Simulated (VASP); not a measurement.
# GaSb (I-4m2) in VASP: a series of runs

GaSb is run at these levels: PBEsol; tasks: single point.

All numbers are computed with VASP 6.6.1; they aren't measurements. Logs are shortened: lines on timing, memory, paths and dates and some standing lists are left out, and cuts for length are marked.

### Step 1. The cell of the first run

Symmetry: I-4m2, No. 119, tetragonal system. The conventional cell has a = 4.295 Å, b = 4.295 Å, c = 6.144 Å, α = 90.00°, β = 90.00°, γ = 90.00°. Ga (site symmetry -4m2) has 4 Sb at 2.64 Å within 3.5 Å. Within 3.5 Å of Sb (site symmetry -4m2) lie 4 Ga at 2.64 Å.

### Step 2. Single point, PBEsol (strained cell)

The input, INCAR:

```
PREC = Accurate
ENCUT = 500
EDIFF = 1E-6
ISMEAR = 0
SIGMA = 0.1
LREAL = F
LASPH = T
NELM = 120
ALGO = Normal
ISIF = 2
LWAVE = F
LCHARG = T
GGA = PS
LELF = T
LVHAR = T
NBANDS = 16
GGA_COMPAT = F
```

The input, KPOINTS:

```
regular mesh
0
Gamma
  10 10 10
```

The input, POSCAR:

```
GaSb
1.0
    0.0000000000      3.0373364174      3.0720363810
    3.0373364174      0.0000000000      3.0720363810
    3.0373364174      3.0373364174      0.0000000000
Ga Sb
1 1
Direct
    0.0000000000      0.0000000000      0.0000000000
    0.2500000000      0.2500000000      0.2500000000
```

Potentials or basis: VASP PAW PBE potentials, release 64 (Ga_d, Sb).

The run is started by

```bash
cat potpaw_PBE.64/Ga_d/POTCAR potpaw_PBE.64/Sb/POTCAR > POTCAR
mpirun -np 1 vasp_std > vasp.out
```

OUTCAR:

```text
PREC = Accurate
   ENCUT = 500
   EDIFF = 1E-6
   ISMEAR = 0
   LREAL = F
   LASPH = T
   NELM = 120
   ISIF = 2
   GGA = PS

 ion  position               nearest neighbor table
   1  0.000  0.000  0.000-   2 2.64   2 2.64   2 2.64   2 2.64
   2  0.250  0.250  0.250-   1 2.64   1 2.64   1 2.64   1 2.64

  LATTYP: Found a body centered tetragonal cell.
 ALAT       =     4.2954423550
 C/A-ratio  =     1.4303702050

  Lattice vectors:

 A1 = (  -3.0373364174,   0.0000000000,   3.0720363810)
 A2 = (   3.0373364174,   0.0000000000,   3.0720363810)
 A3 = (   0.0000000000,   3.0373364174,  -3.0720363810)

Analysis of symmetry for initial positions (statically):
=====================================================================
 Subroutine PRICEL returns:
 Original cell was already a primitive cell.

 Routine SETGRP: Setting up the symmetry group for a
 body centered tetragonal supercell.

 Subroutine GETGRP returns: Found  8 space group operations
 (whereof  8 operations were pure point group operations)
 out of a pool of 16 trial point group operations.

The static configuration has the point symmetry D_2d.

Analysis of symmetry for dynamics (positions and initial velocities):
=====================================================================
 Subroutine PRICEL returns:
 Original cell was already a primitive cell.

 Routine SETGRP: Setting up the symmetry group for a
 body centered tetragonal supercell.

 Subroutine GETGRP returns: Found  8 space group operations
 (whereof  8 operations were pure point group operations)
 out of a pool of 16 trial point group operations.

The dynamic configuration has the point symmetry D_2d.

 Subroutine INISYM returns: Found  8 space group operations
 (whereof  8 operations are pure point group operations),
 and found     1 'primitive' translations

----------------------------------------------------------------------------------------

                                     Primitive cell

  volume of cell :      56.6816

  direct lattice vectors                    reciprocal lattice vectors
     0.000000000  3.037336417  3.072036381    -0.164617919  0.164617919  0.162758489
     3.037336417  0.000000000  3.072036381     0.164617919 -0.164617919  0.162758489
     3.037336417  3.037336417  0.000000000     0.164617919  0.164617919 -0.162758489

  length of vectors
     4.320048615  4.320048615  4.295442355     0.284057114  0.284057114  0.284057114

  position of ions in fractional coordinates (direct lattice)
     0.000000000  0.000000000  0.000000000
     0.250000000  0.250000000  0.250000000

  ion indices of the primitive-cell ions
   primitive index   ion index
                 1           1
                 2           2

----------------------------------------------------------------------------------------

 KPOINTS: regular mesh

Automatic generation of k-mesh.
 Grid dimensions read from file:
 generate k-points for:   10   10   10

 Generating k-lattice:

  Cartesian coordinates                     Fractional coordinates (reciprocal lattice)
    -0.016461792  0.016461792  0.016275849     0.100000000  0.000000000  0.000000000
     0.016461792 -0.016461792  0.016275849     0.000000000  0.100000000  0.000000000
     0.016461792  0.016461792 -0.016275849     0.000000000  0.000000000  0.100000000

  Length of vectors
     0.028405711  0.028405711  0.028405711

  Shift w.r.t. Gamma in fractional coordinates (k-lattice)
     0.000000000  0.000000000  0.000000000

 Subroutine IBZKPT returns following result:
 ===========================================

 Found    102 irreducible k-points:

 Following reciprocal coordinates:
            Coordinates               Weight
  0.000000  0.000000  0.000000      1.000000
  0.100000  0.000000  0.000000      8.000000
  0.200000  0.000000  0.000000      8.000000
  0.300000  0.000000  0.000000      8.000000
  0.400000  0.000000  0.000000      8.000000
  0.500000  0.000000  0.000000      4.000000
[... 16 lines left out ...]
  0.300000  0.300000  0.000000      2.000000
  0.400000  0.300000  0.000000      8.000000
 [... further k-points ...]
   k-points           NKPTS =    102   k-points in BZ     NKDIM =    102   number of bands    NBANDS=     16
   number of dos      NEDOS =    301   number of ions     NIONS =      2
   total plane-waves  NPLWV =  32768
   dimension x,y,z NGX =    32 NGY =   32 NGZ =   32
   dimension x,y,z NGXF=    64 NGYF=   64 NGZF=   64
   ions per type =               1   1
   NGX,Y,Z   is equivalent  to a cutoff of  12.31, 12.31, 12.38 a.u.
   NGXF,Y,Z  is equivalent  to a cutoff of  24.63, 24.63, 24.77 a.u.
 SYSTEM =  unknown system
   PREC   = accura    normal or accurate (medium, high low for compatibility)
   ISTART =      0    job   : 0-new  1-cont  2-samecut
   ICHARG =      2    charge: 1-file 2-atom 10-const
   ISPIN  =      1    spin polarized calculation?
   LNONCOLLINEAR =      F non collinear calculations
   LSORBIT =      F    spin-orbit coupling
   LASPH  =      T    aspherical Exc in radial PAW
   ENCUT  =  500.0 eV  36.75 Ry    6.06 a.u.   7.88  7.88  7.83*2*pi/ulx,y,z
   NELM   =    120;   NELMIN=  2; NELMDL= -5     # of ELM steps
   EDIFF  = 0.1E-05   stopping-criterion for ELM
   LREAL  =      F    real-space projection
   EDIFFG = 0.1E-04   stopping-criterion for IOM
   NSW    =      0    number of steps for IOM
   IBRION =     -1    ionic relax: 0-MD 1-quasi-New 2-CG
   NFREE  =      0    steps in history (QN), initial steepest desc. (CG)
   ISIF   =      2    stress and relaxation
   ISYM   =      2    0-nonsym 1-usesym 2-fastsym
   POTIM  = 0.5000    time-step for ionic-motion
   TEBEG  =    0.0;   TEEND  =   0.0 temperature during run
   PSTRESS=    0.0 pullay stress
   NELECT =      18.0000    total number of electrons
   NUPDOWN=      -1.0000    fix difference up-down
   EMIN   =  10.00;   EMAX   =-10.00  energy-range for DOS
   EFERMI =   0.00;   METHOD = LEGACY
   ISMEAR =     0;   SIGMA  =   0.10  broadening in eV -4-tet -1-fermi 0-gaus
   EFERMI_NEDOS =   21; number of points for ismear=-14 and -15
   IALGO  =     38    algorithm
   IMIX   =      4    mixing-type and parameters
     AMIX     =   0.40;   BMIX     =  1.00
     AMIX_MAG =   1.60;   BMIX_MAG =  1.00
  volume/ion in A,a.u.               =      28.34       191.25
  Fermi-wavevector in a.u.,A,eV,Ry     =   1.116910  2.110654 16.973112  1.247489
  Thomas-Fermi vector in A             =   2.253528
   LORBIT       =      0    0 simple, 1 ext, 2 COOP (PROOUT), +10 PAW based schemes
   GGA     = PS    functional components
   LHFCALC =     F    Hartree Fock is set to
   AEXX    =    0.0000 exact exchange contribution
   IVDW    =     0    specifies the selected vdW correction
   LEPSILON=     F    determine dielectric tensor
   LRPA    =     F    only Hartree local field effects (RPA)
 non-spin polarized calculation
 Gauss-broadening in eV      SIGMA  =   0.10
  energy-cutoff  :      500.00
  volume of cell :       56.68
 maximum number of plane-waves:      1454
   NGX = 15   NGY = 15   NGZ = 15

 number of electron      17.9999985 magnetization

 Free energy of the ion-electron system (eV)
  ---------------------------------------------------
  ext. energy  EPLUGINS =         0.00000000
  ---------------------------------------------------
  free energy    TOTEN  =        -8.15214781 eV

  energy without entropy =       -8.15198265  energy(sigma->0) =       -8.15206523

 E-fermi :   4.9033     XC(G=0):  -9.3103

 val. band max:        4.8933134168   @ k =   0.0000   0.0000   0.0000
 cond. band min:       5.1985461829   @ k =   0.5000   0.0000   0.0000
 fundamental gap:      0.3052327661
 Fermi energy:         4.9032969325

 k-point     1 :       0.0000    0.0000    0.0000
  band No.  band energies     occupation
      1     -10.1854      2.00000
      2     -10.1840      2.00000
      3     -10.1840      2.00000
      4     -10.1331      2.00000
      5     -10.1320      2.00000
      6      -6.7407      2.00000
[... 8 lines left out ...]
     15      13.3530      0.00000
     16      13.5486      0.00000

 k-point     2 :       0.1000    0.0000    0.0000
  band No.  band energies     occupation
      1     -10.1875      2.00000
      2     -10.1836      2.00000
      3     -10.1827      2.00000
      4     -10.1333      2.00000
      5     -10.1321      2.00000
      6      -6.6364      2.00000
[... 8 lines left out ...]
     15      12.6927      0.00000
     16      12.8419      0.00000

 k-point     3 :       0.2000    0.0000    0.0000
  band No.  band energies     occupation
      1     -10.1949      2.00000
      2     -10.1805      2.00000
      3     -10.1796      2.00000
      4     -10.1336      2.00000
      5     -10.1323      2.00000
      6      -6.3325      2.00000
[... 8 lines left out ...]
     15      12.2971      0.00000
     16      12.3749      0.00000

 k-point     4 :       0.3000    0.0000    0.0000
  band No.  band energies     occupation
      1     -10.2041      2.00000
      2     -10.1770      2.00000
      3     -10.1761      2.00000
      4     -10.1337      2.00000
      5     -10.1322      2.00000
      6      -5.8661      2.00000
[... 8 lines left out ...]
     15      12.6451      0.00000
     16      12.6485      0.00000
[... 324 lines left out ...]
 k-point    22 :      -0.2000    0.2000    0.0000
  band No.  band energies     occupation
      1     -10.2075      2.00000
      2     -10.1747      2.00000
      3     -10.1739      2.00000
      4     -10.1354      2.00000
      5     -10.1318      2.00000
      6      -5.6960      2.00000
[... 8 lines left out ...]
     15      13.5605      0.00000
     16      14.1660      0.00000

 k-point    23 :       0.3000    0.3000    0.0000
  band No.  band energies     occupation
      1     -10.2173      2.00000
      2     -10.1673      2.00000
      3     -10.1673      2.00000
      4     -10.1394      2.00000
      5     -10.1305      2.00000
      6      -5.5552      2.00000
[... 8 lines left out ...]
     15      14.6892      0.00000
     16      14.7113      0.00000

 k-point    24 :       0.4000    0.3000    0.0000
  band No.  band energies     occupation
      1     -10.2226      2.00000
      2     -10.1648      2.00000
      3     -10.1642      2.00000
      4     -10.1405      2.00000
      5     -10.1303      2.00000
      6      -5.1234      2.00000
[... 8 lines left out ...]
     15      15.1812      0.00000
     16      15.2311      0.00000

 [... further k-points ...]

------------------------ aborting loop because EDIFF is reached ----------------------------------------

  FORCE on cell =-STRESS in cart. coord.  units (eV):
  Direction    XX          YY          ZZ          XY          YZ          ZX
  --------------------------------------------------------------------------------------
  -------------------------------------------------------------------------------------
  Total        0.2153718      0.2153718      0.0348512      0.0000000      0.0000000      0.0000000
  in kB        6.0877577      6.0877577      0.9851144      0.0000000      0.0000000      0.0000000
  external PRESSURE =       4.3868766 kB  Pullay stress =       0.0000000 kB

 VOLUME and BASIS-vectors are now :
 -----------------------------------------------------------------------------
  energy-cutoff  :      500.00
  volume of cell :       56.68
      direct lattice vectors                 reciprocal lattice vectors
     0.000000000  3.037336417  3.072036381    -0.164617919  0.164617919  0.162758489
     3.037336417  0.000000000  3.072036381     0.164617919 -0.164617919  0.162758489
     3.037336417  3.037336417  0.000000000     0.164617919  0.164617919 -0.162758489

 POSITION                                       TOTAL-FORCE (eV/Angst)
 -----------------------------------------------------------------------------------
      0.00000      0.00000      0.00000        -0.000000     -0.000000     -0.000000
      1.51867      1.51867      1.53602         0.000000      0.000000      0.000000
 -----------------------------------------------------------------------------------
    total drift:                               -0.000000     -0.000000      0.000001

  FREE ENERGIE OF THE ION-ELECTRON SYSTEM (eV)
  ---------------------------------------------------
  free  energy   TOTEN  =        -8.1521478056 eV

  energy  without entropy=       -8.1519826549  energy(sigma->0) =       -8.15206523
```

Wall time 41 s (1 thread of Intel Xeon (Emerald Rapids), shared host); peak memory 0.24 GiB.

What came out:

```yaml
Free_energy: -8.1521 eV
Pressure: 0.4 GPa
Band_gap_on_the_k_mesh: 0.04 eV
```

Stress tensor (GPa, compression positive):
```
0.61 0.00 0.00
0.00 0.61 0.00
0.00 0.00 0.10
```

Caveat: the cell differs from its parent crystal (strained cell); the smearing spreads over this small gap; semilocal functionals underestimate gaps, and a narrow one can read as zero; the PAW data sets were made with another functional, which shifts forces and pressure a little; spin-orbit coupling is left out, which moves the levels of the heavy elements.

(Part 1 of 2 ends here.)

The gap in the log of VASP goes by the Fermi energy; the results here count the filled bands.